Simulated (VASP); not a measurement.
Runs of VASP 6.6.1 on Re. The structure is that of space group Pm-3m (No. 221), or close to it. The cells are those of the table. This isn't the form of Re at room conditions, which is hcp.

```tsv
task	level	potentials or basis	spin	cell	cutoff (eV)	gap on the mesh (eV)	pressure (GPa)	moment (μB)
single point	LDA	VASP PAW LDA potentials, release 64 (Re)	off	a = 2.580 Å, 1 atom	520	none	(a)	-
relaxation of cell and atoms	PBE	VASP PAW PBE potentials, release 64 (Re)	off	relaxed from a = 2.689 Å, 1 atom	600	none	0.0	-
electric field gradients	PBE	VASP PAW PBE potentials, release 64 (Re)	non-collinear, zero start, SOC	a = 2.580 Å, 1 atom	520	-	-0.3	0.00
single point	PBE	VASP PAW PBE potentials, release 64 (Re)	non-collinear, zero start, SOC	a = 2.580 Å, 1 atom	520	-	-0.3	0.00
single point	PBE	VASP PAW PBE potentials, release 64 (Re)	off	a = 2.580 Å, 1 atom	520	none	-1.0	-
```

Alike in all rows: k mesh 12 × 12 × 12; smearing fermi-dirac 0.08 eV.

**Question.** Fill in the values left out.

**Answer.** (a) -12.7.

Caveats: spin-orbit coupling is left out, which moves the levels of the heavy elements (at least some runs); the cell stands under tension (at least some runs).

A k mesh can miss the band edges, and rows without SOC leave out spin-orbit coupling on Re.

A gap of «none» marks levels without a gap at the run's occupations.

Run times: 5 timed runs behind this took 11 to 66 s of wall time each (median 37 s), on one MPI rank of Intel Xeon 8259CL. Of these: LDA single point, 11 s; PBE single point, 11 s; PBE cell relaxation, 37 s; PBE single point with spin-orbit coupling, 62 s. Launch command of the longest: `mpirun -np 1 vasp_ncl > vasp.out`. Each time covers all that its run computed. The hosts were shared with other jobs, which can slow a run.
